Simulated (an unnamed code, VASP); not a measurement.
SnO in VASP and in the unnamed code

File INCAR:

```
  PREC = Accurate
  ENCUT = 520
  EDIFF = 1E-6
  ISMEAR = 0
  SIGMA = 0.02
  LREAL = F
  LASPH = T
  NELM = 80
  ALGO = Normal
  ISIF = 2
  LWAVE = F
  LCHARG = F
  GGA = PE
  NBANDS = 50
  KPAR = 4
```

KPOINTS

```
regular mesh
0
Gamma
  12 12 6
```

File POSCAR:

```
SnO
1.0
    2.7369120000     -2.7377960000      0.0000000000
    2.7369120000      2.7377960000      0.0000000000
    0.0000000000      0.0000000000     10.2219600000
Sn O
4 4
Direct
    0.7365470000      0.2634530000      0.8638580000
    0.2634530000      0.7365470000      0.1361420000
    0.7634530000      0.2365470000      0.3638580000
    0.2365470000      0.7634530000      0.6361420000
    0.2619440000      0.2380560000      0.2500000000
    0.7380560000      0.7619440000      0.7500000000
    0.2380560000      0.2619440000      0.7500000000
    0.7619440000      0.7380560000      0.2500000000
```

Input for the unnamed code:

```yaml
crystal:
  lattice:
    - [2.736912, -2.737796, 0.0]
    - [2.736912, 2.737796, 0.0]
    - [0.0, 0.0, 10.22196]
  atoms:
    - { symbol: Sn, position: [0.736547, 0.263453, 0.863858] }
    - { symbol: Sn, position: [0.263453, 0.736547, 0.136142] }
    - { symbol: Sn, position: [0.763453, 0.236547, 0.363858] }
    - { symbol: Sn, position: [0.236547, 0.763453, 0.636142] }
    - { symbol: O, position: [0.261944, 0.238056, 0.25] }
    - { symbol: O, position: [0.738056, 0.761944, 0.75] }
    - { symbol: O, position: [0.238056, 0.261944, 0.75] }
    - { symbol: O, position: [0.761944, 0.738056, 0.25] }
basis:
  ecutwfc: 420
kpoints:
  mp_grid: { grid: [12, 12, 6] }
hamiltonian:
  xc: pbe
scf:
  occupations: { method: gaussian, width: 0.02 }
output:
  forces: true
  stress: true
  eigenvalues: true
```

Alike in both runs: task single point; functional PBE; k mesh 12 × 12 × 6; occupations gaussian, width 0.02 eV; no spin polarisation.

```csv
,VASP,unnamed code
version,VASP 6.6.1,unnamed code
potentials or method,"VASP PAW PBE potentials, release 64 (Sn_d, O)","scalar-relativistic, plane waves, PAW"
plane-wave cutoff (eV),520,420
valence electrons in the cell,80,80
```

```tsv
	VASP	unnamed code	unnamed code less VASP
gap on the k mesh at the Fermi level (eV)	0.54	0.53	-0.007
least direct gap on the mesh (eV)	1.74	1.79	+0.046
pressure (GPa)	-0.2	-0.4	-0.18
traceless stress, the component that is largest in VASP (GPa)	-0.06	-0.07	-0.017
rms of the force components (eV/Å)	0.020	0.039	+0.0188
```

Atom by atom the forces differ by 0.031 eV/Å (rms over components). The functional is the same, so the differences come from potentials, cutoffs and numerics.

How long it took:

|  | VASP | unnamed code |
| --- | --- | --- |
| wall time | not given | 85 s |
| run on | 4 cores (one MPI rank each) | 2 threads |
| processor | virtual AMD Turin | Intel Xeon at 2.5 GHz (Skylake/Cascade Lake) |
| launch command | `mpirun -np 4 vasp_std > vasp.out` | `dft run input.yaml --threads 2 --pin off --max-ram 5120MiB --backend cpu --events-out ev --progress --plain --runs-dir out` |

Each run was timed once on a host shared with other jobs, which can slow it. A run may also have computed things that aren't shown. The unnamed code was a development build. These times show the scale of the cost.
